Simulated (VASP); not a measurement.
Here is a VASP 6.6.1 calculation.

The input INCAR:

```
ALGO     = Normal         # electronic algorithm
EDIFF    = 1E-7           # SCF threshold, eV
ENCUT    = 520            # plane-wave cutoff, eV
GGA      = PE             # functional
ISIF     = 2              # what is computed and relaxed
ISMEAR   = -1             # smearing method
LASPH    = T              # aspherical terms in the spheres
LCHARG   = T              # write CHGCAR
LELF     = T              # ELF
LREAL    = F              # projectors in reciprocal space
LVHAR    = T            
LWAVE    = F              # write WAVECAR
NBANDS   = 26             # bands
NELM     = 80             # most SCF steps
PREC     = Accurate       # precision mode
SIGMA    = 0.1            # smearing width, eV
```

The input KPOINTS:

```
k-points
0
Gamma
  4 3 4
```

Contents of POSCAR:

```
LiMg12
1.0
    6.4200000000      0.0000000000      0.0000000000
   -4.8150000000      8.3398250000      0.0000000000
    0.0000000000      0.0000000000      5.2130400000
Mg Li
12 1
Direct
    0.0059352556     -0.0004737589      0.0115927418
    0.1390342820      0.1908059052      0.5125766696
   -0.0342582883      0.3110845510     -0.0509622754
    0.1668635971      0.5755098761      0.5512500107
   -0.0072115539      0.6532343554      0.0481308577
    0.1721447659      0.8926871857      0.5110321656
    0.4932059219     -0.0050722133     -0.0105789609
    0.6737445068      0.2350245570      0.4492070691
    0.5008393601      0.3128122102     -0.0535117239
    0.6989913444      0.5766672116      0.5478306789
    0.5282374242      0.6974479151     -0.0111854944
    0.6609277799      0.8896598723      0.4900483102
    0.3318192442      0.4427564326      1.2478198911
```

Potentials or basis: VASP PAW PBE potentials, release 64 (Mg, Li_sv).

Launch:

```bash
$ cat potpaw_PBE.64/Mg/POTCAR potpaw_PBE.64/Li_sv/POTCAR > POTCAR
$ mpirun -np 1 vasp_std > vasp.out
```

**Question.** What does it give for the band gap on the k mesh?

**Answer.** Zero (an odd number of electrons rules out a gap without spin polarisation).

**Question.** Estimate the largest force.

**Answer.** 0.015 eV/Å.

Forces in eV/Å, atoms in the order of the input:
```
Mg   0.002 -0.005 -0.014
Mg   0.002  0.000  0.003
Mg   0.009 -0.002 -0.011
Mg   0.009  0.000  0.007
Mg   0.001  0.004 -0.004
Mg   0.002  0.003 -0.002
Mg  -0.001 -0.003  0.000
Mg   0.001 -0.005  0.009
Mg  -0.008 -0.001 -0.008
Mg  -0.009 -0.001  0.010
Mg  -0.001  0.000 -0.007
Mg  -0.002  0.002  0.011
Li  -0.004  0.007  0.007
```

Time and hardware: the PBE single point behind this (13 atoms in its input) needed 3 min (wall time) on one MPI rank of Intel Xeon Platinum 8559C (Emerald Rapids). The host was shared with other jobs, which can slow a run.
